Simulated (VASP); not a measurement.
Set up this calculation in VASP 6.6.1, as the native input.

| Quantity | Value |
| --- | --- |
| Task | single point |
| Functional | PBEsol |
| Potentials or basis | VASP PAW PBE potentials, release 64 (Cd, H, O) |
| Cutoff | 520 eV |
| k mesh | 12 × 12 × 8 |
| Occupations | gaussian, width 0.05 eV |
| Spin | no spin polarisation |
| Dipole correction | no |
| Further INCAR settings | ALGO = Normal; EDIFF = 1e-07; NBANDS = 21 |

The structure of CdH2O2 lies in POSCAR:

```
CdH2O2
1.0
    3.7112254235      0.0000000000      0.0000000000
   -1.8556127118      3.2140154960      0.0000000000
    0.0000000000      0.0000000000      4.1662247731
Cd H O
1 2 2
Direct
    0.0000000000      0.0000000000      0.0000000000
    0.6666666667      0.3333333333      0.5509607200
    0.3333333333      0.6666666667      0.4490392800
    0.6666666667      0.3333333333      0.7593720000
    0.3333333333      0.6666666667      0.2406280000
```

This cell differs from its parent crystal: ratio of the length along z to the lengths across it x 0.85, volume and fractional coordinates fixed.

One way to write it, as run:

INCAR

```
  PREC = Accurate
  ENCUT = 520
  EDIFF = 1E-7
  ISMEAR = 0
  SIGMA = 0.05
  LREAL = F
  LASPH = T
  NELM = 80
  ALGO = Normal
  ISIF = 2
  LWAVE = F
  LCHARG = F
  GGA = PS
  NBANDS = 21
```

KPOINTS

```
Automatic mesh
0
Gamma
  12 12 8
```

Potentials or basis: VASP PAW PBE potentials, release 64 (Cd, H, O).

Command:

```bash
$ cat potpaw_PBE.64/Cd/POTCAR potpaw_PBE.64/H/POTCAR potpaw_PBE.64/O/POTCAR > POTCAR
$ mpirun -np 1 vasp_std > vasp.out
```

Results of the run:

| Quantity | Value |
| --- | --- |
| Pressure | 10.4 GPa |
| Largest force | 8.065 eV/Å |
| Band gap on the k mesh | 1.51 eV (least direct gap 2.15 eV) |

Caveat: the stress differs along the axes, from -8 to 46 GPa; the PAW data sets were made with another functional, which shifts forces and pressure a little.

It took 50 s on 1 thread of Intel(R) Xeon(R) 6975P-C (Granite Rapids), on a shared host, peak memory 0.26 GiB.
